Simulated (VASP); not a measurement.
# Ga3As (I4/mmm) in VASP: relaxation of cell and atoms with PBE

Aim: the relaxation of cell and atoms of Ga3As with PBE.

Program: VASP 6.6.1. These are calculated values, not measurements. Logs are shortened: lines on timing, memory, paths and dates and some standing lists are left out, and cuts for length are marked.

## 1. The cell of the first run

The structure is tetragonal, space group I4/mmm (No. 139). Conventional cell: a = 4.158 Å, b = 4.158 Å, c = 9.289 Å, α = 90.00°, β = 90.00°, γ = 90.00°. Within 3.9 Å of Ga (site symmetry 4/mmm) lie 4 As at 2.94 Å and 8 Ga at 3.12 Å. Ga (site symmetry -4m2) has 8 Ga at 2.94 to 3.12 Å and 4 As at 3.12 Å within 3.9 Å. Within 3.9 Å of As (site symmetry 4/mmm) lie 12 Ga at 2.94 to 3.12 Å.

## 2. Relaxation of cell and atoms, PBE

File INCAR:

```
ALGO     = Fast           # electronic algorithm
EDIFF    = 1E-6           # SCF threshold, eV
EDIFFG   = -0.01          # ionic threshold
ENCUT    = 600            # plane-wave cutoff, eV
GGA      = PE             # functional
IBRION   = 2              # ionic algorithm
ISIF     = 3              # what is computed and relaxed
ISMEAR   = 0              # smearing method
KPAR     = 4            
LASPH    = True           # aspherical terms in the spheres
LCHARG   = False          # write CHGCAR
LREAL    = False          # projectors in reciprocal space
LWAVE    = False          # write WAVECAR
NELM     = 60             # most SCF steps
NSW      = 100            # ionic steps
PREC     = Accurate       # precision mode
SIGMA    = 0.1            # smearing width, eV
```

File KPOINTS:

```
k-points
0
Gamma
  16 16 16
```

File POSCAR:

```
Ga3As
1.0
   -2.0791363849      2.0791363849      4.6443046520
    2.0791363849     -2.0791363849      4.6443046520
    2.0791363849      2.0791363849     -4.6443046520
Ga As
3 1
Direct
    0.5000000000      0.5000000000      0.0000000000
    0.2500000000      0.7500000000      0.5000000000
    0.7500000000      0.2500000000      0.5000000000
    0.0000000000      0.0000000000      0.0000000000
```

Potentials or basis: VASP PAW PBE potentials, release 64 (Ga_d, As).

Launch:

```console
> cat potpaw_PBE.64/Ga_d/POTCAR potpaw_PBE.64/As/POTCAR > POTCAR
> mpirun -np 4 vasp_std > vasp.out
```

OUTCAR:

```text
EDIFF = 1E-6
   EDIFFG = -0.01
   ENCUT = 600
   GGA = PE
   IBRION = 2
   ISIF = 3
   ISMEAR = 0
   LASPH = True
   LREAL = False
   NELM = 60
   NSW = 100
   PREC = Accurate

 ion  position               nearest neighbor table
   1  0.500  0.500  0.000-
   2  0.250  0.750  0.500-
   3  0.750  0.250  0.500-
   4  0.000  0.000  0.000-

  LATTYP: Found a body centered tetragonal cell.
 ALAT       =     4.1582727698
 C/A-ratio  =     2.2337662338

  Lattice vectors:

 A1 = (  -2.0791363849,   2.0791363849,   4.6443046520)
 A2 = (   2.0791363849,  -2.0791363849,   4.6443046520)
 A3 = (   2.0791363849,   2.0791363849,  -4.6443046520)

Analysis of symmetry for initial positions (statically):
=====================================================================
 Subroutine PRICEL returns:
 Original cell was already a primitive cell.

 Routine SETGRP: Setting up the symmetry group for a
 body centered tetragonal supercell.

 Subroutine GETGRP returns: Found 16 space group operations
 (whereof 16 operations were pure point group operations)
 out of a pool of 16 trial point group operations.

The static configuration has the point symmetry D_4h.

Analysis of symmetry for dynamics (positions and initial velocities):
=====================================================================
 Subroutine PRICEL returns:
 Original cell was already a primitive cell.

 Routine SETGRP: Setting up the symmetry group for a
 body centered tetragonal supercell.

 Subroutine GETGRP returns: Found 16 space group operations
 (whereof 16 operations were pure point group operations)
 out of a pool of 16 trial point group operations.

The dynamic configuration has the point symmetry D_4h.

 Subroutine INISYM returns: Found 16 space group operations
 (whereof 16 operations are pure point group operations),
 and found     1 'primitive' translations

----------------------------------------------------------------------------------------

                                     Primitive cell

  volume of cell :      80.3058

  direct lattice vectors                    reciprocal lattice vectors
    -2.079136385  2.079136385  4.644304652     0.000000000  0.240484464  0.107658743
     2.079136385 -2.079136385  4.644304652     0.240484464  0.000000000  0.107658743
     2.079136385  2.079136385 -4.644304652     0.240484464  0.240484464  0.000000000

  length of vectors
     5.496833808  5.496833808  5.496833808     0.263482794  0.263482794  0.340096391

  position of ions in fractional coordinates (direct lattice)
     0.500000000  0.500000000  0.000000000
     0.250000000  0.750000000  0.500000000
     0.750000000  0.250000000  0.500000000
     0.000000000  0.000000000  0.000000000

  ion indices of the primitive-cell ions
   primitive index   ion index
                 1           1
                 2           2
                 3           3
                 4           4

----------------------------------------------------------------------------------------

 KPOINTS: k-points

Automatic generation of k-mesh.
 Grid dimensions read from file:
 generate k-points for:   16   16   16

 Generating k-lattice:

  Cartesian coordinates                     Fractional coordinates (reciprocal lattice)
     0.000000000  0.015030279  0.006728671     0.062500000 -0.000000000  0.000000000
     0.015030279  0.000000000  0.006728671    -0.000000000  0.062500000  0.000000000
     0.015030279  0.015030279  0.000000000     0.000000000  0.000000000  0.062500000

  Length of vectors
     0.016467675  0.016467675  0.021256024

  Shift w.r.t. Gamma in fractional coordinates (k-lattice)
     0.000000000  0.000000000  0.000000000

 Subroutine IBZKPT returns following result:
 ===========================================

 Found    349 irreducible k-points:

 Following reciprocal coordinates:
            Coordinates               Weight
  0.000000  0.000000  0.000000      1.000000
  0.062500 -0.000000  0.000000      8.000000
  0.125000 -0.000000  0.000000      8.000000
  0.187500  0.000000  0.000000      8.000000
  0.250000 -0.000000  0.000000      8.000000
  0.312500 -0.000000  0.000000      8.000000
[... 16 lines left out ...]
 -0.125000  0.062500 -0.000000     16.000000
 -0.062500  0.062500  0.000000      4.000000
 [... further k-points ...]
   k-points           NKPTS =    349   k-points in BZ     NKDIM =    349   number of bands    NBANDS=     26
   number of dos      NEDOS =    301   number of ions     NIONS =      4
   total plane-waves  NPLWV = 110592
   dimension x,y,z NGX =    48 NGY =   48 NGZ =   48
   dimension x,y,z NGXF=    96 NGYF=   96 NGZF=   96
   ions per type =               3   1
   NGX,Y,Z   is equivalent  to a cutoff of  14.52, 14.52, 14.52 a.u.
   NGXF,Y,Z  is equivalent  to a cutoff of  29.03, 29.03, 29.03 a.u.
 SYSTEM =  unknown system
   PREC   = accura    normal or accurate (medium, high low for compatibility)
   ISTART =      0    job   : 0-new  1-cont  2-samecut
   ICHARG =      2    charge: 1-file 2-atom 10-const
   ISPIN  =      1    spin polarized calculation?
   LNONCOLLINEAR =      F non collinear calculations
   LSORBIT =      F    spin-orbit coupling
   LASPH  =      T    aspherical Exc in radial PAW
   ENCUT  =  600.0 eV  44.10 Ry    6.64 a.u.  10.98 10.98 10.98*2*pi/ulx,y,z
   NELM   =     60;   NELMIN=  2; NELMDL= -5     # of ELM steps
   EDIFF  = 0.1E-05   stopping-criterion for ELM
   LREAL  =      F    real-space projection
   EDIFFG = -.1E-01   stopping-criterion for IOM
   NSW    =    100    number of steps for IOM
   IBRION =      2    ionic relax: 0-MD 1-quasi-New 2-CG
   NFREE  =      1    steps in history (QN), initial steepest desc. (CG)
   ISIF   =      3    stress and relaxation
   ISYM   =      2    0-nonsym 1-usesym 2-fastsym
   POTIM  = 0.5000    time-step for ionic-motion
   TEBEG  =    0.0;   TEEND  =   0.0 temperature during run
   PSTRESS=    0.0 pullay stress
   NELECT =      44.0000    total number of electrons
   NUPDOWN=      -1.0000    fix difference up-down
   EMIN   =  10.00;   EMAX   =-10.00  energy-range for DOS
   EFERMI =   0.00;   METHOD = LEGACY
   ISMEAR =     0;   SIGMA  =   0.10  broadening in eV -4-tet -1-fermi 0-gaus
   EFERMI_NEDOS =   21; number of points for ismear=-14 and -15
   IALGO  =     68    algorithm
   IMIX   =      4    mixing-type and parameters
     AMIX     =   0.40;   BMIX     =  1.00
     AMIX_MAG =   1.60;   BMIX_MAG =  1.00
  volume/ion in A,a.u.               =      20.08       135.48
  Fermi-wavevector in a.u.,A,eV,Ry     =   1.339605  2.531487 24.416229  1.794542
  Thomas-Fermi vector in A             =   2.467984
   LORBIT       =      0    0 simple, 1 ext, 2 COOP (PROOUT), +10 PAW based schemes
   GGA     = PE    functional components
   LHFCALC =     F    Hartree Fock is set to
   AEXX    =    0.0000 exact exchange contribution
   IVDW    =     0    specifies the selected vdW correction
   LEPSILON=     F    determine dielectric tensor
   LRPA    =     F    only Hartree local field effects (RPA)
 conjugate gradient relaxation of ions
 non-spin polarized calculation
 RMM-DIIS sequential band-by-band and
 Gauss-broadening in eV      SIGMA  =   0.10
  energy-cutoff  :      600.00
  volume of cell :       80.31
 maximum number of plane-waves:      2730
 NGX is ok and might be reduce to    48

--------------------------------------- Ionic step        1  -------------------------------------------

 number of electron      44.0000008 magnetization

 Free energy of the ion-electron system (eV)
  ---------------------------------------------------
  ext. energy  EPLUGINS =         0.00000000
  ---------------------------------------------------
  free energy    TOTEN  =       -13.02285060 eV

  energy without entropy =      -13.01247122  energy(sigma->0) =      -13.01766091

------------------------ aborting loop because EDIFF is reached ----------------------------------------

  FORCE on cell =-STRESS in cart. coord.  units (eV):
  Direction    XX          YY          ZZ          XY          YZ          ZX
  --------------------------------------------------------------------------------------
  -------------------------------------------------------------------------------------
  Total       -0.6979425     -0.6979425     -0.7496731      0.0000000     -0.0000000      0.0000000
  in kB      -13.9246278    -13.9246278    -14.9567030      0.0000000     -0.0000000      0.0000000
  external PRESSURE =     -14.2686529 kB  Pullay stress =       0.0000000 kB
[... 61 lines left out ...]
  energy  without entropy=      -13.0236595743  energy(sigma->0) =      -13.02850598

--------------------------------------- Ionic step        3  -------------------------------------------

 number of electron      44.0000006 magnetization

 Free energy of the ion-electron system (eV)
  ---------------------------------------------------
  ext. energy  EPLUGINS =         0.00000000
  ---------------------------------------------------
  free energy    TOTEN  =       -13.03351376 eV

  energy without entropy =      -13.02394854  energy(sigma->0) =      -13.02873115

 E-fermi :   5.4365     XC(G=0): -10.8063

 val. band max:        5.4355172816   @ k =   0.5000   0.2500   0.1250
 cond. band min:       5.4377119753   @ k =  -0.1250   0.2500   0.1250
 fundamental gap:      0.0021946938
 Fermi energy:         5.4364872743

 k-point     1 :       0.0000    0.0000    0.0000
  band No.  band energies     occupation
      1      -9.5303      2.00000
      2      -9.4581      2.00000
      3      -9.4490      2.00000
      4      -9.3812      2.00000
      5      -9.3812      2.00000
      6      -9.3565      2.00000
[... 685 lines left out ...]
     25       7.0725      0.00000
     26       7.4399      0.00000

 [... further k-points ...]

------------------------ aborting loop because EDIFF is reached ----------------------------------------

  FORCE on cell =-STRESS in cart. coord.  units (eV):
  Direction    XX          YY          ZZ          XY          YZ          ZX
  --------------------------------------------------------------------------------------
  -------------------------------------------------------------------------------------
  Total        0.0318913      0.0318913      0.0380183      0.0000000      0.0000000      0.0000000
  in kB        0.6563138      0.6563138      0.7824037      0.0000000      0.0000000      0.0000000
  external PRESSURE =       0.6983438 kB  Pullay stress =       0.0000000 kB
[... 19 lines left out ...]
  FREE ENERGIE OF THE ION-ELECTRON SYSTEM (eV)
  ---------------------------------------------------
  free  energy   TOTEN  =       -13.0335137633 eV

  energy  without entropy=      -13.0239485385  energy(sigma->0) =      -13.02873115

 reached required accuracy - stopping structural energy minimisation
```

Run time: 27 min. Hardware: 4 MPI ranks of Oxide Virtual Turin-like, shared host; peak memory 0.92 GiB.

What came out:

- Free energy: -13.0335 eV
- Relaxed volume: 19.46 Å³/atom
- Relaxed cell: a = 5.439 Å, b = 5.439 Å, c = 5.439 Å, α = 135.53°, β = 135.53°, γ = 64.72°
- Space group after relaxing (to 0.1 Å): I4/mmm (No. 139)
- Energy gained by relaxing: 2.7 meV/atom
- Ionic steps: 3
- Pressure after relaxing: 0.1 GPa
- Band gap on the k mesh: zero (bands 22 and 23 overlap by 4.22 eV)

The path:
| step | energy change (eV) | largest force (eV/Å) | pressure (GPa) | volume (Å³) |
| --- | --- | --- | --- | --- |
| 1 | 0.0000 | 0.0000 | -1.43 | 80.31 |
| 2 | -0.0105 | 0.0000 | -0.22 | 78.25 |
| 3 | -0.0107 | 0.0000 | 0.07 | 77.85 |

Final structure:
```xyz
4
Lattice="-2.0583 2.0583 4.5942 2.0583 -2.0583 4.5942 2.0583 2.0583 -4.5942" Properties=species:S:1:pos:R:3 pbc="T T T"
Ga    0.0000    0.0000    4.5942
Ga    2.0583    0.0000    2.2971
Ga    0.0000    2.0583    2.2971
As    0.0000    0.0000    0.0000
```

Levels at points of the mesh, in eV from the Fermi level:
```
           k point  band 18  band 19  band 20  band 21  band 22  band 23  band 24  band 25  band 26
(0.00, 0.00, 0.00)    -4.09    -2.73    -1.93    -1.93    -1.05    -0.14    -0.14     0.96     1.69
(0.50, 0.00, 0.00)    -5.83    -5.06    -1.13    -0.32    -0.09     0.80     1.22     3.13     3.50
(0.50, 0.50, 0.00)    -5.72    -4.96    -4.86    -4.32    -0.49    -0.12     0.06     1.35     6.40
(0.50, 0.50, 0.50)    -4.19    -3.03    -3.03    -1.74     1.48     2.57     2.57     4.19     4.81
```
